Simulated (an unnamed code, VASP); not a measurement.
BaTiO3 in VASP and in the unnamed code

```xyz
5
Lattice="3.8132 0.0000 0.0000 0.0000 3.8132 0.0000 0.0000 0.0000 3.9485" Properties=species:S:1:pos:R:3 pbc="T T T"
Ba    1.9066    1.9066    2.2731
Ti    0.0000    0.0000    0.3364
O     0.0000    1.9066    0.2645
O     1.9066    0.0000    0.2645
O     0.0000    0.0000    2.2314
```

Change from the starting cell: hydrostatic strain -4.0%.

Alike in both runs: task single point; functional HSE06; k mesh 4 × 4 × 4; no spin polarisation.

```csv
,VASP,unnamed code
version,VASP 6.6.1,unnamed code
potentials or method,"VASP PAW PBE potentials, release 64 (Ba_sv, Ti_sv, O)","plane waves, PAW"
plane-wave cutoff (eV),520,420
occupations,"gaussian, width 0.01 eV",fixed
valence electrons in the cell,40,40
```

VASP gave:

| Property | Result |
| --- | --- |
| gap on the k mesh at the Fermi level (eV) | 3.42 |
| pressure (GPa) | 24.1 |
| traceless stress, the component that is largest in VASP (GPa) | -6.33 |
| rms of the force components (eV/Å) | 0.036 |

What did the unnamed code give for the same quantities?

gap on the k mesh at the Fermi level (eV): 3.49; pressure (GPa): 21.6; traceless stress, the component that is largest in VASP (GPa): -6.16; rms of the force components (eV/Å): 0.039.

Atom by atom the forces differ by 0.006 eV/Å (rms over components). The unnamed code's warnings: stress exchange threshold loose, stress scf threshold loose.

Spin-orbit coupling is off throughout.

Time and hardware:

|  | VASP | unnamed code |
| --- | --- | --- |
| wall time | not given | 70 s |
| run on | 4 cores (one MPI rank each) | 2 threads |
| processor | AMD EPYC 7R13 (Zen 3) | AMD EPYC 7R13 (Zen 3) |
| GPUs | none | 1 NVIDIA H100 GPU |
| launch command | `mpirun -np 4 vasp_std > vasp.out` | not recorded |

Each time is that of a single run on a shared host, so it is rough. A time includes anything else that the run computed. The unnamed code was a development build. These times show the scale of the cost.
